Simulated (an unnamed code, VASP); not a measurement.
Two plane-wave programs on GaPbI3

INCAR

```
ALGO     = Normal         # electronic algorithm
EDIFF    = 1E-7           # SCF threshold, eV
EDIFFG   = -0.04          # ionic threshold
ENCUT    = 600            # plane-wave cutoff, eV
GGA      = PE             # functional
IBRION   = 2              # ionic algorithm
ISIF     = 3              # what is computed and relaxed
ISMEAR   = 0              # smearing method
LASPH    = True           # aspherical terms in the spheres
LCHARG   = False          # write CHGCAR
LREAL    = False          # projectors in reciprocal space
LWAVE    = False          # write WAVECAR
NELM     = 60             # most SCF steps
NSW      = 90             # ionic steps
PREC     = Accurate       # precision mode
SIGMA    = 0.1            # smearing width, eV
```

The input KPOINTS:

```
k-points
0
Gamma
  4 4 4
```

POSCAR

```
GaPbI3
1.0
    5.7454458600      0.0000000000      0.0000000000
    0.0000000000      5.7454458600      0.0000000000
    0.0000000000      0.0000000000      5.7454458600
Ga Pb I
1 1 3
Direct
    0.0000000000      0.0000000000      0.0000000000
    0.5000000000      0.5000000000      0.5000000000
    0.0000000000      0.5000000000      0.5000000000
    0.5000000000      0.0000000000      0.5000000000
    0.5000000000      0.5000000000      0.0000000000
```

Input for the unnamed code:

```yaml
crystal:
  lattice:
    - [5.74544586, 0.0, 0.0]
    - [0.0, 5.74544586, 0.0]
    - [0.0, 0.0, 5.74544586]
  atoms:
    - { symbol: Ga, position: [0.0, 0.0, 0.0] }
    - { symbol: Pb, position: [0.5, 0.5, 0.5] }
    - { symbol: I, position: [0.0, 0.5, 0.5] }
    - { symbol: I, position: [0.5, 0.0, 0.5] }
    - { symbol: I, position: [0.5, 0.5, 0.0] }
basis:
  ecutwfc: 420
kpoints:
  mp_grid: { grid: [4, 4, 4] }
hamiltonian:
  xc: pbe
scf:
  occupations: { method: gaussian, width: 0.1 }
  lower_state_search: "off"
output:
  forces: true
  stress: true
  eigenvalues: true
relax:
  adjacent_minimum: "off"
  f_tol: 0.04
  max_steps: 70
  cell: { stress_tol: 0.4 }
```

Alike in both runs: task relaxation of cell and atoms; functional PBE; k mesh 4 × 4 × 4; occupations gaussian, width 0.1 eV; no spin polarisation.

|  | VASP | unnamed code |
| --- | --- | --- |
| version | VASP 6.6.1 | unnamed code |
| potentials or method | VASP PAW PBE potentials, release 64 (Ga_d, Pb_d, I), cutoff 600 eV | scalar-relativistic, plane waves, PAW |
| valence electrons in the cell | 48 | 78 |

```tsv
	VASP	unnamed code	unnamed code less VASP
gap on the k mesh at the Fermi level, each at its own relaxed structure (eV)	1.28	1.22	-0.058
relaxed volume (Å³/atom)	50.78	50.00	-0.779
relaxed cell length with the largest relative difference (Å)	6.332	6.300	-0.0326
```

VASP's potentials hold 48 valence electrons a cell and the unnamed code's 78, so a difference there can come from the potentials and not from the codes.

Neither program's run includes spin-orbit coupling. Noted on VASP's run: the volume moved by over 15 %.

Run times:

|  | unnamed code | VASP |
| --- | --- | --- |
| wall time | 37 s | not given |
| run on | 1 thread | 1 core |
| processor | Arm Neoverse V1 | Intel Xeon Platinum 8488C (Sapphire Rapids) |
| launch command | `dft run input.yaml --threads 1 --pin off --max-ram 2048MiB --backend cpu --events-out ev --progress --plain --runs-dir out` | `mpirun -np 1 vasp_std > vasp.out` |

Each time is that of a single run on a host shared with other jobs, which can slow it. The unnamed code's time covers its whole relaxation, of 5 steps. The unnamed code was a development build.
